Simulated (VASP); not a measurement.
# PrOs2C (P6/mmm) in VASP: single point with PBE

Aim: the single point of PrOs2C with PBE.

Everything below comes from runs of VASP 6.6.1. Logs are shortened: lines on timing, memory, paths and dates and some standing lists are left out, and cuts for length are marked.

## Step 1: The cell of the first run

Symmetry: P6/mmm, No. 191, hexagonal system. The conventional cell has a = 4.152 Å, b = 4.152 Å, c = 4.997 Å, α = 90.00°, β = 90.00°, γ = 120.00°. Within 3.3 Å of Pr (site symmetry 6/mmm) lie 2 C at 2.50 Å. Within 3.2 Å of Os (site symmetry -6m2) lie 3 Os at 2.40 Å and 3 C at 2.40 Å. C (site symmetry 6/mmm) has 6 Os at 2.40 Å and 2 Pr at 2.50 Å within 3.2 Å.

The cell was generated, and may not be a known phase.

## Step 2: Single point, PBE, collinear spin

File INCAR:

```
SYSTEM = PrOs2C
  PREC = Accurate
  ENCUT = 600
  EDIFF = 1E-6
  ISMEAR = 0
  SIGMA = 0.1
  LREAL = .False.
  LASPH = .True.
  NELM = 200
  ALGO = Normal
  ISIF = 2
  LWAVE = .False.
  LCHARG = .False.
  ISPIN = 2
  MAGMOM = 0 1 1 0
  LORBIT = 11
  LMAXMIX = 6
  GGA = PE
  NBANDS = 28
  GGA_COMPAT = .False.
```

File KPOINTS:

```
regular mesh
0
Gamma
  6 6 4
  0 0 0
```

File POSCAR:

```
PrOs2C
1.0
    4.1515308842      0.0000000000      0.0000000000
   -2.0757654421      3.5953312103      0.0000000000
    0.0000000000      0.0000000000      4.9973698808
Pr Os C
1 2 1
Direct
    0.0000000000      0.0000000000      0.5000000000
    0.3333333333      0.6666666667      0.0000000000
    0.6666666667      0.3333333333      0.0000000000
    0.0000000000      0.0000000000      0.0000000000
```

Potentials or basis: VASP PAW PBE potentials, release 64 (Pr, Os, C).

Run with:

```
$ cat potpaw_PBE.64/Pr/POTCAR potpaw_PBE.64/Os/POTCAR potpaw_PBE.64/C/POTCAR > POTCAR
$ mpirun -np 1 vasp_std > vasp.out
```

OUTCAR:

```text
SYSTEM = PrOs2C
   PREC = Accurate
   ENCUT = 600
   EDIFF = 1E-6
   ISMEAR = 0
   LREAL = .False.
   LASPH = .True.
   NELM = 200
   ISIF = 2
   ISPIN = 2
   LORBIT = 11
   GGA = PE

 ion  position               nearest neighbor table
   1  0.000  0.000  0.500-   4 2.50   4 2.50   2 3.46   2 3.46   3 3.46   3 3.46   2 3.46   2 3.46
                             3 3.46   3 3.46   3 3.46   3 3.46   2 3.46   2 3.46
   2  0.333  0.667  0.000-   3 2.40   4 2.40   3 2.40   4 2.40   4 2.40   3 2.40   1 3.46   1 3.46
                             1 3.46   1 3.46   1 3.46   1 3.46
   3  0.667  0.333  0.000-   2 2.40   4 2.40   2 2.40   4 2.40   4 2.40   2 2.40   1 3.46   1 3.46
                             1 3.46   1 3.46   1 3.46   1 3.46
   4  0.000  0.000  0.000-   2 2.40   3 2.40   2 2.40   3 2.40   3 2.40   2 2.40   1 2.50   1 2.50

  LATTYP: Found a hexagonal cell.
 ALAT       =     4.1515308842
 C/A-ratio  =     1.2037414680

  Lattice vectors:

 A1 = (   4.1515308842,   0.0000000000,   0.0000000000)
 A2 = (  -2.0757654421,   3.5953312103,   0.0000000000)
 A3 = (   0.0000000000,   0.0000000000,   4.9973698808)

Analysis of symmetry for initial positions (statically):
=====================================================================
 Subroutine PRICEL returns:
 Original cell was already a primitive cell.

 Routine SETGRP: Setting up the symmetry group for a
 hexagonal supercell.

 Subroutine GETGRP returns: Found 24 space group operations
 (whereof 24 operations were pure point group operations)
 out of a pool of 24 trial point group operations.

The static configuration has the point symmetry D_6h.

Analysis of symmetry for dynamics (positions and initial velocities):
=====================================================================
 Subroutine PRICEL returns:
 Original cell was already a primitive cell.

 Routine SETGRP: Setting up the symmetry group for a
 hexagonal supercell.

 Subroutine GETGRP returns: Found 24 space group operations
 (whereof 24 operations were pure point group operations)
 out of a pool of 24 trial point group operations.

The dynamic configuration has the point symmetry D_6h.

Analysis of structural, dynamic, and magnetic symmetry:
=====================================================================
 Subroutine PRICEL returns:
 Original cell was already a primitive cell.

 Routine SETGRP: Setting up the symmetry group for a
 hexagonal supercell.

 Subroutine GETGRP returns: Found 24 space group operations
 (whereof 24 operations were pure point group operations)
 out of a pool of 24 trial point group operations.

The overall configuration has the point symmetry D_6h.

 Subroutine INISYM returns: Found 24 space group operations
 (whereof 24 operations are pure point group operations),
 and found     1 'primitive' translations

----------------------------------------------------------------------------------------

                                     Primitive cell

  volume of cell :      74.5914

  direct lattice vectors                    reciprocal lattice vectors
     4.151530884  0.000000000  0.000000000     0.240875000  0.139069246  0.000000000
    -2.075765442  3.595331210  0.000000000     0.000000000  0.278138492  0.000000000
     0.000000000  0.000000000  4.997369881     0.000000000  0.000000000  0.200105260

  length of vectors
     4.151530884  4.151530884  4.997369881     0.278138492  0.278138492  0.200105260

  position of ions in fractional coordinates (direct lattice)
     0.000000000  0.000000000  0.500000000
     0.333333333  0.666666667  0.000000000
     0.666666667  0.333333333  0.000000000
     0.000000000  0.000000000  0.000000000

  ion indices of the primitive-cell ions
   primitive index   ion index
                 1           1
                 2           2
                 3           3
                 4           4

[... 20 lines left out ...]

 Subroutine IBZKPT returns following result:
 ===========================================

 Found     21 irreducible k-points:

 Following reciprocal coordinates:
            Coordinates               Weight
  0.000000  0.000000  0.000000      1.000000
  0.166667  0.000000  0.000000      6.000000
  0.333333 -0.000000  0.000000      6.000000
  0.500000  0.000000  0.000000      3.000000
  0.166667  0.166667  0.000000      6.000000
  0.333333  0.166667  0.000000     12.000000
[... 13 lines left out ...]
  0.333333  0.166667  0.500000     12.000000
  0.333333  0.333333  0.500000      2.000000
   k-points           NKPTS =     21   k-points in BZ     NKDIM =     21   number of bands    NBANDS=     28
   number of dos      NEDOS =    301   number of ions     NIONS =      4
   total plane-waves  NPLWV =  51840
   dimension x,y,z NGX =    36 NGY =   36 NGZ =   40
   dimension x,y,z NGXF=    72 NGYF=   72 NGZF=   80
   ions per type =               1   2   1
   NGX,Y,Z   is equivalent  to a cutoff of  14.42, 14.42, 13.31 a.u.
   NGXF,Y,Z  is equivalent  to a cutoff of  28.83, 28.83, 26.61 a.u.
 SYSTEM =  PrOs2C
   PREC   = accura    normal or accurate (medium, high low for compatibility)
   ISTART =      0    job   : 0-new  1-cont  2-samecut
   ICHARG =      2    charge: 1-file 2-atom 10-const
   ISPIN  =      2    spin polarized calculation?
   LNONCOLLINEAR =      F non collinear calculations
   LSORBIT =      F    spin-orbit coupling
   LASPH  =      T    aspherical Exc in radial PAW
   ENCUT  =  600.0 eV  44.10 Ry    6.64 a.u.   8.29  8.29  9.98*2*pi/ulx,y,z
   NELM   =    200;   NELMIN=  2; NELMDL= -5     # of ELM steps
   EDIFF  = 0.1E-05   stopping-criterion for ELM
   LREAL  =      F    real-space projection
   EDIFFG = 0.1E-04   stopping-criterion for IOM
   NSW    =      0    number of steps for IOM
   IBRION =     -1    ionic relax: 0-MD 1-quasi-New 2-CG
   NFREE  =      0    steps in history (QN), initial steepest desc. (CG)
   ISIF   =      2    stress and relaxation
   ISYM   =      2    0-nonsym 1-usesym 2-fastsym
   POTIM  = 0.5000    time-step for ionic-motion
   TEBEG  =    0.0;   TEEND  =   0.0 temperature during run
   PSTRESS=    0.0 pullay stress
   NELECT =      33.0000    total number of electrons
   NUPDOWN=      -1.0000    fix difference up-down
   EMIN   =  10.00;   EMAX   =-10.00  energy-range for DOS
   EFERMI =   0.00;   METHOD = LEGACY
   ISMEAR =     0;   SIGMA  =   0.10  broadening in eV -4-tet -1-fermi 0-gaus
   EFERMI_NEDOS =   21; number of points for ismear=-14 and -15
   IALGO  =     38    algorithm
   IMIX   =      4    mixing-type and parameters
     AMIX     =   0.40;   BMIX     =  1.00
     AMIX_MAG =   1.60;   BMIX_MAG =  1.00
  volume/ion in A,a.u.               =      18.65       125.84
  Fermi-wavevector in a.u.,A,eV,Ry     =   1.247431  2.357303 21.171815  1.556084
  Thomas-Fermi vector in A             =   2.381564
   LORBIT       =     11    0 simple, 1 ext, 2 COOP (PROOUT), +10 PAW based schemes
   GGA     = PE    functional components
   LHFCALC =     F    Hartree Fock is set to
   AEXX    =    0.0000 exact exchange contribution
   IVDW    =     0    specifies the selected vdW correction
   LEPSILON=     F    determine dielectric tensor
   LRPA    =     F    only Hartree local field effects (RPA)
 spin polarized calculation
 Gauss-broadening in eV      SIGMA  =   0.10
  energy-cutoff  :      600.00
  volume of cell :       74.59
 maximum number of plane-waves:      2526
 NGX is ok and might be reduce to    36

 number of electron      33.0000001 magnetization      -0.0089382

 number of electron      33.0000001 magnetization       0.4552927

 Free energy of the ion-electron system (eV)
  ---------------------------------------------------
  ext. energy  EPLUGINS =         0.00000000
  ---------------------------------------------------
  free energy    TOTEN  =       -35.00950153 eV

  energy without entropy =      -34.93411421  energy(sigma->0) =      -34.97180787

 E-fermi :   6.6802     XC(G=0): -11.4596

 val. band max:        6.6790981623   @ k =   0.1667   0.0000   0.5000
 cond. band min:       6.6805135861   @ k =   0.5000   0.0000   0.0000
 fundamental gap:      0.0014154238
 Fermi energy:         6.6801627921

 spin component 1

 k-point     1 :       0.0000    0.0000    0.0000
  band No.  band energies     occupation
      1     -28.9928      1.00000
      2     -11.2673      1.00000
      3     -10.8421      1.00000
      4     -10.8421      1.00000
      5      -5.8699      1.00000
      6       0.7591      1.00000
[... 640 lines left out ...]
     27       9.8210      0.00000
     28      11.8091      0.00000
 Fermi energy:         6.6801627921

 spin component 2

 k-point     1 :       0.0000    0.0000    0.0000
  band No.  band energies     occupation
      1     -28.7707      1.00000
      2     -10.9188      1.00000
      3     -10.7770      1.00000
      4     -10.7770      1.00000
      5      -5.9207      1.00000
      6       0.7508      1.00000
[... 640 lines left out ...]
     27       9.8351      0.00000
     28      11.9702      0.00000

------------------------ aborting loop because EDIFF is reached ----------------------------------------

  FORCE on cell =-STRESS in cart. coord.  units (eV):
  Direction    XX          YY          ZZ          XY          YZ          ZX
  --------------------------------------------------------------------------------------
  -------------------------------------------------------------------------------------
  Total       -0.3429732     -0.3429732     -5.0322054      0.0000000      0.0000000      0.0000000
  in kB       -7.3668555     -7.3668555   -108.0886936      0.0000000      0.0000000      0.0000000
  external PRESSURE =     -40.9408015 kB  Pullay stress =       0.0000000 kB

 VOLUME and BASIS-vectors are now :
 -----------------------------------------------------------------------------
  energy-cutoff  :      600.00
  volume of cell :       74.59
      direct lattice vectors                 reciprocal lattice vectors
     4.151530884  0.000000000  0.000000000     0.240875000  0.139069246  0.000000000
    -2.075765442  3.595331210  0.000000000     0.000000000  0.278138492  0.000000000
     0.000000000  0.000000000  4.997369881     0.000000000  0.000000000  0.200105260

 POSITION                                       TOTAL-FORCE (eV/Angst)
 -----------------------------------------------------------------------------------
      0.00000      0.00000      2.49868        -0.000000     -0.000000      0.000000
     -0.00000      2.39689      0.00000         0.000000      0.000000      0.000000
      2.07577      1.19844      0.00000        -0.000000     -0.000000      0.000000
      0.00000      0.00000      0.00000         0.000000     -0.000000      0.000000
 -----------------------------------------------------------------------------------
    total drift:                                0.000000      0.000000      0.000000

  FREE ENERGIE OF THE ION-ELECTRON SYSTEM (eV)
  ---------------------------------------------------
  free  energy   TOTEN  =       -35.0095015297 eV

  energy  without entropy=      -34.9341142133  energy(sigma->0) =      -34.97180787

 total charge

# of ion       s       p       d       f       tot
--------------------------------------------------
    1        1.948   5.347   0.508   2.086   9.889
    2        0.706   0.644   6.055   0.000   7.404
    3        0.706   0.644   6.055   0.000   7.404
    4        0.882   1.361   0.000   0.000   2.242
--------------------------------------------------
tot          4.241   7.995  12.617   2.086  26.939

 magnetization (x)

# of ion       s       p       d       f       tot
--------------------------------------------------
    1       -0.003  -0.010  -0.001   0.458   0.444
    2       -0.003   0.003   0.014   0.000   0.014
    3       -0.003   0.003   0.014   0.000   0.014
    4       -0.006  -0.038   0.000   0.000  -0.044
--------------------------------------------------
tot         -0.016  -0.042   0.028   0.458   0.428
```

It took 5.9 min on 1 thread of Intel Xeon 8481C, shared host; peak memory 0.33 GiB.

Results:

- Free energy: -35.0095 eV
- Pressure: -4.1 GPa
- Net moment: 0.46 μB per cell
- Site moments: Pr +0.44; Os +0.01; C -0.04 μB
- Valence electrons inside the program's atomic spheres: Pr 9.89; Os 7.40; C 2.24

Stress tensor (GPa, compression positive):
```
 -0.74   0.00   0.00
  0.00  -0.74   0.00
  0.00   0.00 -10.81
```

Levels at points of the mesh, in eV from the Fermi level:
Spin up:
| k point | band 13 | band 14 | band 15 | band 16 | band 17 | band 18 | band 19 | band 20 |
| --- | --- | --- | --- | --- | --- | --- | --- | --- |
| (0.00, 0.00, 0.00) | -1.89 | -1.37 | -0.94 | -0.94 | -0.75 | -0.02 | 0.14 | 0.14 |
| (0.50, 0.00, 0.00) | -2.37 | -1.50 | -0.54 | -0.07 | 0.00 | 0.13 | 0.31 | 0.46 |
| (0.00, 0.00, 0.50) | -2.87 | -1.66 | -1.55 | -0.49 | -0.49 | -0.08 | -0.01 | -0.01 |
| (0.50, 0.00, 0.50) | -1.77 | -1.43 | -1.15 | -0.06 | 0.12 | 0.22 | 0.31 | 0.42 |
Spin down:
| k point | band 13 | band 14 | band 15 | band 16 | band 17 | band 18 | band 19 | band 20 | band 21 | band 22 |
| --- | --- | --- | --- | --- | --- | --- | --- | --- | --- | --- |
| (0.00, 0.00, 0.00) | -1.94 | -1.33 | -0.88 | -0.88 | -0.68 | 0.10 | 0.49 | 0.75 | 0.75 | 0.86 |
| (0.50, 0.00, 0.00) | -2.31 | -1.53 | -0.15 | -0.03 | 0.23 | 0.42 | 0.47 | 0.71 | 0.72 | 0.90 |
| (0.00, 0.00, 0.50) | -2.87 | -1.71 | -1.51 | -0.45 | -0.45 | -0.10 | 0.10 | 0.48 | 0.70 | 0.70 |
| (0.50, 0.00, 0.50) | -1.75 | -1.38 | -1.22 | -0.02 | 0.35 | 0.58 | 0.58 | 0.61 | 0.65 | 0.67 |

Caveat: the magnetic or orbital state may not be the lowest; the stress differs along the axes, from -11 to -1 GPa; spin-orbit coupling is left out, which moves the levels of the heavy elements; semilocal functionals describe open f shells poorly, which spoils levels, moments and volumes.
